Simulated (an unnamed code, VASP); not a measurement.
## ZrH in VASP and in the unnamed code

```
Zr H
1.0
     3.19028    0.00000    0.00000
     0.00000    3.19028    0.00000
     0.00000    0.00000    4.99051
Zr H
2 2
Direct
  0.00000 0.50000 0.00000
  0.50000 0.00000 0.50000
  0.00000 0.00000 0.75000
  0.00000 0.00000 0.25000
```

Alike in both runs: task relaxation of cell and atoms; functional PBEsol; k mesh 14 × 14 × 8; occupations fermi-dirac, width 0.15 eV; no spin polarisation.

|  | VASP | unnamed code |
| --- | --- | --- |
| version | VASP 6.6.1 | unnamed code |
| potentials or method | VASP PAW PBE potentials, release 64 (Zr_sv, H), cutoff 600 eV | scalar-relativistic, plane waves, PAW |
| valence electrons in the cell | 26 | 26 |

|  | VASP | unnamed code | unnamed code less VASP |
| --- | --- | --- | --- |
| gap on the k mesh at the Fermi level, each at its own relaxed structure (eV) | none | none | - |
| relaxed volume (Å³/atom) | 12.73 | 12.72 | -0.011 |
| relaxed cell length with the largest relative difference (Å) | 3.193 | 3.191 | -0.0015 |

VASP's potentials were made for PBE, not for PBEsol. A gap of «none» marks a metal or a gap that the smearing closes.

Time and hardware:

|  | VASP | unnamed code |
| --- | --- | --- |
| wall time | not given | 39 s |
| run on | 1 core | 1 thread |
| processor | virtual AMD Turin | Arm Neoverse V1 |
| launch command | `mpirun -np 1 vasp_std > vasp.out` | `dft run input.yaml --threads 1 --pin off --max-ram 3072MiB --backend cpu --events-out ev --progress --plain --runs-dir out` |

Each run was timed once on a shared host, so it is rough. The unnamed code's time covers its whole relaxation, of 4 steps. The unnamed code was a development build. These times show the scale of the cost.
